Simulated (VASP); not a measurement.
# ZnO in VASP: settings compared

The runs below take ZnO through relaxation of cell and atoms, single point, with PBEsol, PBE.

Everything below comes from runs of VASP 6.6.1. Logs are shortened: lines on timing, memory, paths and dates and some standing lists are left out, and cuts for length are marked.

### Step 1. The cell of the first run

Symmetry: P6_3mc, No. 186, hexagonal system. The conventional cell has a = 3.249 Å, b = 3.249 Å, c = 5.206 Å, α = 90.00°, β = 90.00°, γ = 120.00°. Within 2.6 Å of Zn (site symmetry 3m) lie 4 O at 1.97 to 1.98 Å. Within 2.6 Å of O (site symmetry 3m) lie 4 Zn at 1.97 to 1.98 Å.

### Step 2. Relaxation of cell and atoms, PBEsol, target pressure 30 GPa, at which the enthalpy is minimised

File INCAR:

```
SYSTEM = ZnO
PREC = Accurate
ENCUT = 600
EDIFF = 1E-6
ISMEAR = -1
SIGMA = 0.05
LREAL = .FALSE.
LASPH = .TRUE.
NELM = 100
ALGO = Normal
ISIF = 3
LWAVE = .FALSE.
LCHARG = .FALSE.
GGA = PS
IBRION = 2
NSW = 80
EDIFFG = -0.005
PSTRESS = 300.0
```

File KPOINTS:

```
Automatic mesh
0
G
  9 9 5
  0 0 0
```

File POSCAR:

```
ZnO
1.0
    3.2493080000      0.0000000000      0.0000000000
   -1.6246540000      2.8139832727      0.0000000000
    0.0000000000      0.0000000000      5.2057090000
Zn O
2 2
Direct
    0.6666666667      0.3333333333      0.0000000000
    0.3333333333      0.6666666667      0.5000000000
    0.3333333333      0.6666666667      0.8790100000
    0.6666666667      0.3333333333      0.3790100000
```

Potentials or basis: VASP PAW PBE potentials, release 64 (Zn, O).

Started as:

```
cat potpaw_PBE.64/Zn/POTCAR potpaw_PBE.64/O/POTCAR > POTCAR
mpirun -np 1 vasp_std > vasp.out
```

OUTCAR:

```text
SYSTEM = ZnO
   PREC = Accurate
   ENCUT = 600
   EDIFF = 1E-6
   ISMEAR = -1
   LREAL = .FALSE.
   LASPH = .TRUE.
   NELM = 100
   ISIF = 3
   GGA = PS
   IBRION = 2
   NSW = 80
   EDIFFG = -0.005
   PSTRESS = 300.0

 ion  position               nearest neighbor table
   1  0.667  0.333  0.000-   4 1.97   3 1.98   3 1.98   3 1.98
   2  0.333  0.667  0.500-   3 1.97   4 1.98   4 1.98   4 1.98
   3  0.333  0.667  0.879-   2 1.97   1 1.98   1 1.98   1 1.98
   4  0.667  0.333  0.379-   1 1.97   2 1.98   2 1.98   2 1.98

  LATTYP: Found a hexagonal cell.
 ALAT       =     3.2493080000
 C/A-ratio  =     1.6020977390

  Lattice vectors:

 A1 = (   3.2493080000,   0.0000000000,   0.0000000000)
 A2 = (  -1.6246540000,   2.8139832727,   0.0000000000)
 A3 = (   0.0000000000,   0.0000000000,   5.2057090000)

Analysis of symmetry for initial positions (statically):
=====================================================================
 Subroutine PRICEL returns:
 Original cell was already a primitive cell.

 Routine SETGRP: Setting up the symmetry group for a
 hexagonal supercell.

 Subroutine GETGRP returns: Found 12 space group operations
 (whereof  6 operations were pure point group operations)
 out of a pool of 24 trial point group operations.

The static configuration has the point symmetry C_3v.
 The point group associated with its full space group is C_6v.

Analysis of symmetry for dynamics (positions and initial velocities):
=====================================================================
 Subroutine PRICEL returns:
 Original cell was already a primitive cell.

 Routine SETGRP: Setting up the symmetry group for a
 hexagonal supercell.

 Subroutine GETGRP returns: Found 12 space group operations
 (whereof  6 operations were pure point group operations)
 out of a pool of 24 trial point group operations.

The dynamic configuration has the point symmetry C_3v.
 The point group associated with its full space group is C_6v.

 Subroutine INISYM returns: Found 12 space group operations
 (whereof  6 operations are pure point group operations),
 and found     1 'primitive' translations

----------------------------------------------------------------------------------------

                                     Primitive cell

  volume of cell :      47.5984

  direct lattice vectors                    reciprocal lattice vectors
     3.249308000  0.000000000  0.000000000     0.307757836  0.177684070  0.000000000
    -1.624654000  2.813983273  0.000000000     0.000000000  0.355368139  0.000000000
     0.000000000  0.000000000  5.205709000     0.000000000  0.000000000  0.192096792

  length of vectors
     3.249308000  3.249308000  5.205709000     0.355368139  0.355368139  0.192096792

  position of ions in fractional coordinates (direct lattice)
     0.666666667  0.333333333  0.000000000
     0.333333333  0.666666667  0.500000000
     0.333333333  0.666666667  0.879010000
     0.666666667  0.333333333  0.379010000

  ion indices of the primitive-cell ions
   primitive index   ion index
                 1           1
                 2           2
                 3           3
                 4           4

----------------------------------------------------------------------------------------

 KPOINTS: Automatic mesh

Automatic generation of k-mesh.
 Grid dimensions read from file:
 generate k-points for:    9    9    5

 Generating k-lattice:

  Cartesian coordinates                     Fractional coordinates (reciprocal lattice)
     0.034195315  0.019742674  0.000000000     0.111111111  0.000000000  0.000000000
     0.000000000  0.039485349  0.000000000     0.000000000  0.111111111  0.000000000
     0.000000000  0.000000000  0.038419358     0.000000000  0.000000000  0.200000000

  Length of vectors
     0.039485349  0.039485349  0.038419358

  Shift w.r.t. Gamma in fractional coordinates (k-lattice)
     0.000000000  0.000000000  0.000000000

 Subroutine IBZKPT returns following result:
 ===========================================

 Found     36 irreducible k-points:

 Following reciprocal coordinates:
            Coordinates               Weight
  0.000000  0.000000  0.000000      1.000000
  0.111111  0.000000  0.000000      6.000000
  0.222222  0.000000  0.000000      6.000000
  0.333333  0.000000  0.000000      6.000000
  0.444444  0.000000  0.000000      6.000000
  0.111111  0.111111  0.000000      6.000000
[... 16 lines left out ...]
  0.333333  0.222222  0.200000     24.000000
  0.333333  0.333333  0.200000      4.000000
 [... further k-points ...]
   k-points           NKPTS =     36   k-points in BZ     NKDIM =     36   number of bands    NBANDS=     22
   number of dos      NEDOS =    301   number of ions     NIONS =      4
   total plane-waves  NPLWV =  32928
   dimension x,y,z NGX =    28 NGY =   28 NGZ =   42
   dimension x,y,z NGXF=    56 NGYF=   56 NGZF=   84
   ions per type =               2   2
   NGX,Y,Z   is equivalent  to a cutoff of  14.33, 14.33, 13.41 a.u.
   NGXF,Y,Z  is equivalent  to a cutoff of  28.65, 28.65, 26.83 a.u.
 SYSTEM =  ZnO
   PREC   = accura    normal or accurate (medium, high low for compatibility)
   ISTART =      0    job   : 0-new  1-cont  2-samecut
   ICHARG =      2    charge: 1-file 2-atom 10-const
   ISPIN  =      1    spin polarized calculation?
   LNONCOLLINEAR =      F non collinear calculations
   LSORBIT =      F    spin-orbit coupling
   LASPH  =      T    aspherical Exc in radial PAW
   ENCUT  =  600.0 eV  44.10 Ry    6.64 a.u.   6.49  6.49 10.40*2*pi/ulx,y,z
   NELM   =    100;   NELMIN=  2; NELMDL= -5     # of ELM steps
   EDIFF  = 0.1E-05   stopping-criterion for ELM
   LREAL  =      F    real-space projection
   EDIFFG = -.5E-02   stopping-criterion for IOM
   NSW    =     80    number of steps for IOM
   IBRION =      2    ionic relax: 0-MD 1-quasi-New 2-CG
   NFREE  =      1    steps in history (QN), initial steepest desc. (CG)
   ISIF   =      3    stress and relaxation
   ISYM   =      2    0-nonsym 1-usesym 2-fastsym
   POTIM  = 0.5000    time-step for ionic-motion
   TEBEG  =    0.0;   TEEND  =   0.0 temperature during run
   PSTRESS=  300.0 pullay stress
   NELECT =      36.0000    total number of electrons
   NUPDOWN=      -1.0000    fix difference up-down
   EMIN   =  10.00;   EMAX   =-10.00  energy-range for DOS
   EFERMI =   0.00;   METHOD = LEGACY
   ISMEAR =    -1;   SIGMA  =   0.05  broadening in eV -4-tet -1-fermi 0-gaus
   EFERMI_NEDOS =   21; number of points for ismear=-14 and -15
   IALGO  =     38    algorithm
   IMIX   =      4    mixing-type and parameters
     AMIX     =   0.40;   BMIX     =  1.00
     AMIX_MAG =   1.60;   BMIX_MAG =  1.00
  volume/ion in A,a.u.               =      11.90        80.30
  Fermi-wavevector in a.u.,A,eV,Ry     =   1.491574  2.818667 30.270160  2.224794
  Thomas-Fermi vector in A             =   2.604212
   LORBIT       =      0    0 simple, 1 ext, 2 COOP (PROOUT), +10 PAW based schemes
   GGA     = PS    functional components
   LHFCALC =     F    Hartree Fock is set to
   AEXX    =    0.0000 exact exchange contribution
   IVDW    =     0    specifies the selected vdW correction
   LEPSILON=     F    determine dielectric tensor
   LRPA    =     F    only Hartree local field effects (RPA)
 conjugate gradient relaxation of ions
 non-spin polarized calculation
  energy-cutoff  :      600.00
  volume of cell :       47.60
 maximum number of plane-waves:      1605
 NGX is ok and might be reduce to    28
   NGX = 13   NGY = 13   NGZ = 21

--------------------------------------- Ionic step        1  -------------------------------------------

 number of electron      36.0000008 magnetization

 Free energy of the ion-electron system (eV)
  ---------------------------------------------------
  ext. energy  EPLUGINS =         0.00000000
  ---------------------------------------------------
  free energy    TOTEN  =       -19.41388307 eV

  energy without entropy =      -19.41387332  energy(sigma->0) =      -19.41387819

------------------------ aborting loop because EDIFF is reached ----------------------------------------

  FORCE on cell =-STRESS in cart. coord.  units (eV):
  Direction    XX          YY          ZZ          XY          YZ          ZX
  --------------------------------------------------------------------------------------
  -------------------------------------------------------------------------------------
  Total       -0.3667715     -0.3667715      0.1428244      0.0000000      0.0000000      0.0000000
  in kB      -12.3456471    -12.3456471      4.8075161      0.0000000      0.0000000      0.0000000
  external PRESSURE =    -306.6279260 kB  Pullay stress =     300.0000000 kB
[... 25 lines left out ...]
  enthalpy is  TOTEN    =       -10.5013131276 eV   P V=        8.9125699407

--------------------------------------- Ionic step        2  -------------------------------------------

 number of electron      36.0000002 magnetization

 E-fermi :   5.6320     XC(G=0): -13.1949

 val. band max:        5.0250458210   @ k =   0.0000   0.0000   0.0000
 cond. band min:       6.1881452652   @ k =   0.0000   0.0000   0.0000
 fundamental gap:      1.1630994442
 Fermi energy:         5.6319705844

 k-point     1 :       0.0000    0.0000    0.0000
  band No.  band energies     occupation
      1     -16.6701      2.00000
      2     -15.2344      2.00000
      3      -4.1408      2.00000
      4      -3.2876      2.00000
      5      -3.2876      2.00000
      6      -3.1621      2.00000
[... 662 lines left out ...]
  FREE ENERGIE OF THE ION-ELECTRON SYSTEM (eV)
  ---------------------------------------------------
  free  energy   TOTEN  =       -18.9348165719 eV

  energy  without entropy=      -18.9348152313  energy(sigma->0) =      -18.93481590

  enthalpy is  TOTEN    =       -11.2325380606 eV   P V=        7.7022785113

[... ionic steps 4 to 20 ...]

--------------------------------------- Ionic step       21  -------------------------------------------

 number of electron      36.0000010 magnetization

------------------------ aborting loop because EDIFF is reached ----------------------------------------

  FORCE on cell =-STRESS in cart. coord.  units (eV):
  Direction    XX          YY          ZZ          XY          YZ          ZX
  --------------------------------------------------------------------------------------
  -------------------------------------------------------------------------------------
  Total        7.6773821      7.6773821      7.7176539      0.0000000      0.0000000      0.0000000
  in kB      301.2702442    301.2702442    302.8505642      0.0000000      0.0000000      0.0000000
  external PRESSURE =       1.7970175 kB  Pullay stress =     300.0000000 kB
[... 65 lines left out ...]
  enthalpy is  TOTEN    =       -11.2346449103 eV   P V=        7.6419431006

--------------------------------------- Ionic step       23  -------------------------------------------

 number of electron      36.0000008 magnetization

 Free energy of the ion-electron system (eV)
  ---------------------------------------------------
  ext. energy  EPLUGINS =         0.00000000
  ---------------------------------------------------
  free energy    TOTEN  =       -18.87826011 eV

  energy without entropy =      -18.87825879  energy(sigma->0) =      -18.87825945

 E-fermi :   3.0741     XC(G=0): -12.0366

 val. band max:        2.5963269204   @ k =   0.0000   0.0000   0.0000
 cond. band min:       3.4875901086   @ k =   0.0000   0.0000   0.0000
 fundamental gap:      0.8912631882
 Fermi energy:         3.0740927197

 k-point     1 :       0.0000    0.0000    0.0000
  band No.  band energies     occupation
      1     -16.8556      2.00000
      2     -15.8516      2.00000
      3      -4.4900      2.00000
      4      -4.0435      2.00000
      5      -4.0435      2.00000
      6      -4.0002      2.00000
[... 622 lines left out ...]
  FREE ENERGIE OF THE ION-ELECTRON SYSTEM (eV)
  ---------------------------------------------------
  free  energy   TOTEN  =       -18.8782601118 eV

  energy  without entropy=      -18.8782587889  energy(sigma->0) =      -18.87825945

  enthalpy is  TOTEN    =       -11.2346575895 eV   P V=        7.6436025223

 reached required accuracy - stopping structural energy minimisation
```

Wall time 4.2 min (1 thread of Intel Xeon 6975P-C (Granite Rapids), shared host); peak memory 0.2 GiB.

Results:

```
Free energy                                                : -18.8783 eV
Relaxed volume                                             : 10.21 Å³/atom
Relaxed cell                                               : a = 3.077 Å, b = 3.077 Å, c = 4.979 Å, α = 90.00°, β = 90.00°, γ = 120.00°
Space group after relaxing (to 0.1 Å)                      : P6_3mc (No. 186)
Energy change on relaxing (the run minimises the enthalpy) : +133.9 meV/atom
Ionic steps                                                : 23
Pressure after relaxing                                    : 30.0 GPa
Band gap on the k mesh                                     : 0.89 eV
```

Forces in eV/Å, atoms in the order of the input:
```
Zn   0.000  0.000  0.002
Zn   0.000  0.000  0.002
O    0.000  0.000 -0.002
O    0.000  0.000 -0.002
```

Step by step:
```tsv
step	energy change (eV)	largest force (eV/Å)	pressure (GPa)	volume (Å³)
1	0.0000	0.0651	-0.66	47.60
2	3.3993	0.1574	108.22	33.57
3	0.4791	0.0456	27.97	41.13
4	0.5243	0.0430	29.78	40.88
5	0.5483	0.0416	30.44	40.76
6	0.5209	0.0555	29.58	40.90
7	0.5331	0.0119	30.06	40.84
8	0.5334	0.0108	30.07	40.83
9	0.5352	0.0044	30.09	40.82
10	0.5337	0.0098	30.10	40.83
11	0.5285	0.0031	29.91	40.86
12	0.5305	0.0057	29.87	40.85
13	0.5312	0.0075	30.04	40.85
14	0.5307	0.0056	29.91	40.85
15	0.5308	0.0031	29.92	40.85
16	0.5313	0.0059	30.00	40.84
17	0.5322	0.0248	30.03	40.84
18	0.5317	0.0152	29.96	40.84
19	0.5320	0.0139	29.99	40.84
20	0.5327	0.0102	30.00	40.84
21	0.5342	0.0025	30.18	40.83
22	0.5373	0.0097	30.15	40.81
23	0.5356	0.0020	30.02	40.82
```

Final structure:
```yaml
crystal:
  lattice:
    - [3.07698, 0.00000, 0.00000]
    - [-1.53849, 2.66474, 0.00000]
    - [0.00000, 0.00000, 4.97861]
  atoms:
    - { symbol: Zn, position: [0.66667, 0.33333, 0.00051] }
    - { symbol: Zn, position: [0.33333, 0.66667, 0.50051] }
    - { symbol: O, position: [0.33333, 0.66667, 0.87850] }
    - { symbol: O, position: [0.66667, 0.33333, 0.37850] }
```

Caveat: the cell is relaxed towards a set pressure, so the run minimises the enthalpy, not the energy; the PAW data sets were made with another functional, which shifts forces and pressure a little. As with any semilocal functional, this PBEsol gap is likely too small.

### Step 3. Single point, PBE (atoms moved at random)

File INCAR:

```
SYSTEM = ZnO
  ALGO = Normal
  EDIFF = 1E-7
  ENCUT = 520
  ISIF = 2
  ISMEAR = 0
  LASPH = .True.
  LCHARG = .False.
  LREAL = .False.
  LWAVE = .False.
  NELM = 100
  PREC = Accurate
  SIGMA = 0.02
```

File KPOINTS:

```
k-points
0
Gamma
  8 8 5
```

File POSCAR:

```
ZnO
1.0
    3.2493080000      0.0000000000      0.0000000000
   -1.6246540000      2.8139832727      0.0000000000
    0.0000000000      0.0000000000      5.2057090000
Zn O
2 2
Direct
    0.6649010000      0.3325990000      0.0005780000
    0.3264960000      0.6638080000      0.5027940000
    0.3278260000      0.6650260000      0.8820290000
    0.6623960000      0.3266760000      0.3767380000
```

Potentials or basis: VASP PAW PBE potentials, release 64 (Zn, O).

Started as:

```
cat potpaw_PBE.64/Zn/POTCAR potpaw_PBE.64/O/POTCAR > POTCAR
mpirun -np 1 vasp_std > vasp.out
```

OUTCAR:

```text
SYSTEM = ZnO
   EDIFF = 1E-7
   ENCUT = 520
   ISIF = 2
   ISMEAR = 0
   LASPH = .True.
   LREAL = .False.
   NELM = 100
   PREC = Accurate

 Found    162 irreducible k-points:

 Following reciprocal coordinates:
            Coordinates               Weight
  0.000000  0.000000  0.000000      1.000000
  0.125000  0.000000  0.000000      2.000000
  0.000000  0.125000  0.000000      2.000000
 -0.125000  0.125000  0.000000      2.000000
  0.250000  0.000000  0.000000      2.000000
  0.000000  0.250000  0.000000      2.000000
   k-points           NKPTS =    162   k-points in BZ     NKDIM =    162   number of bands    NBANDS=     22
   number of dos      NEDOS =    301   number of ions     NIONS =      4
   total plane-waves  NPLWV =  23040
   dimension x,y,z NGX =    24 NGY =   24 NGZ =   40
   dimension x,y,z NGXF=    48 NGYF=   48 NGZF=   80
   ions per type =               2   2
   NGX,Y,Z   is equivalent  to a cutoff of  12.28, 12.28, 12.77 a.u.
   NGXF,Y,Z  is equivalent  to a cutoff of  24.56, 24.56, 25.55 a.u.
 SYSTEM =  ZnO
   PREC   = accura    normal or accurate (medium, high low for compatibility)
   ISTART =      0    job   : 0-new  1-cont  2-samecut
   ICHARG =      2    charge: 1-file 2-atom 10-const
   ISPIN  =      1    spin polarized calculation?
   LNONCOLLINEAR =      F non collinear calculations
   LSORBIT =      F    spin-orbit coupling
   LASPH  =      T    aspherical Exc in radial PAW
[... 62 lines left out ...]

 k-point     1 :       0.0000    0.0000    0.0000
  band No.  band energies     occupation
      1     -16.8898      2.00000
      2     -16.1538      2.00000
      3      -4.5001      2.00000
      4      -4.4770      2.00000
      5      -4.4633      2.00000
      6      -4.4295      2.00000
[... 139 lines left out ...]
     21       9.4067      0.00000
     22      10.8123      0.00000

 [... further k-points ...]

------------------------ aborting loop because EDIFF is reached ----------------------------------------

  FORCE on cell =-STRESS in cart. coord.  units (eV):
  Direction    XX          YY          ZZ          XY          YZ          ZX
  --------------------------------------------------------------------------------------
  -------------------------------------------------------------------------------------
  Total        1.4849444      1.6188810      2.2768442      0.1946097     -0.0644327      0.0110362
  in kB       49.9837109     54.4920598     76.6393170      6.5506268     -2.1688257      0.3714813
  external PRESSURE =      60.3716959 kB  Pullay stress =       0.0000000 kB

 VOLUME and BASIS-vectors are now :
 -----------------------------------------------------------------------------
  energy-cutoff  :      520.00
  volume of cell :       47.60
      direct lattice vectors                 reciprocal lattice vectors
     3.249308000  0.000000000  0.000000000     0.307757836  0.177684070  0.000000000
    -1.624654000  2.813983273  0.000000000     0.000000000  0.355368139  0.000000000
     0.000000000  0.000000000  5.205709000     0.000000000  0.000000000  0.192096792

 POSITION                                       TOTAL-FORCE (eV/Angst)
 -----------------------------------------------------------------------------------
      1.62011      0.93593      0.00301        -0.087660     -0.021408     -0.088231
     -0.01757      1.86794      2.61740         0.101168     -0.071155     -0.161137
     -0.01523      1.87137      4.59159         0.094565      0.008247     -0.090698
      1.62159      0.91926      1.96119        -0.108073      0.084316      0.340067
 -----------------------------------------------------------------------------------
    total drift:                                0.002386      0.001382      0.001731

  FREE ENERGIE OF THE ION-ELECTRON SYSTEM (eV)
  ---------------------------------------------------
  free  energy   TOTEN  =       -17.8156891523 eV

  energy  without entropy=      -17.8156891523  energy(sigma->0) =      -17.81568915
```

Run time: 95 s. Hardware: 1 thread of AMD EPYC 9R45 (Zen 5), shared host; peak memory 0.24 GiB.

What came out:

```
Free energy            : -17.8157 eV
Pressure               : 6.0 GPa
Largest force          : 0.367 eV/Å
Band gap on the k mesh : 0.79 eV
```

Forces in eV/Å, atoms in the order of the input:
```
Zn  -0.088 -0.021 -0.088
Zn   0.101 -0.071 -0.161
O    0.095  0.008 -0.091
O   -0.108  0.084  0.340
```

Levels at points of the mesh, in eV from the valence-band top:
| k point | band 16 | band 17 | band 18 | band 19 | band 20 | band 21 |
| --- | --- | --- | --- | --- | --- | --- |
| (0.00, 0.00, 0.00) | -0.07 | -0.01 | 0.00 | 0.78 | 5.21 | 8.27 |
| (0.50, 0.00, 0.00) | -2.30 | -1.31 | -0.83 | 5.77 | 6.86 | 7.62 |
| (0.00, 0.50, 0.00) | -2.29 | -1.30 | -0.82 | 5.77 | 6.84 | 7.65 |
| (0.50, 0.50, 0.00) | -2.27 | -1.25 | -0.80 | 5.75 | 6.85 | 7.55 |

Caveat: the cell differs from its parent crystal (atoms moved at random); the cell stands under pressure.

[end of part 1 of 2]
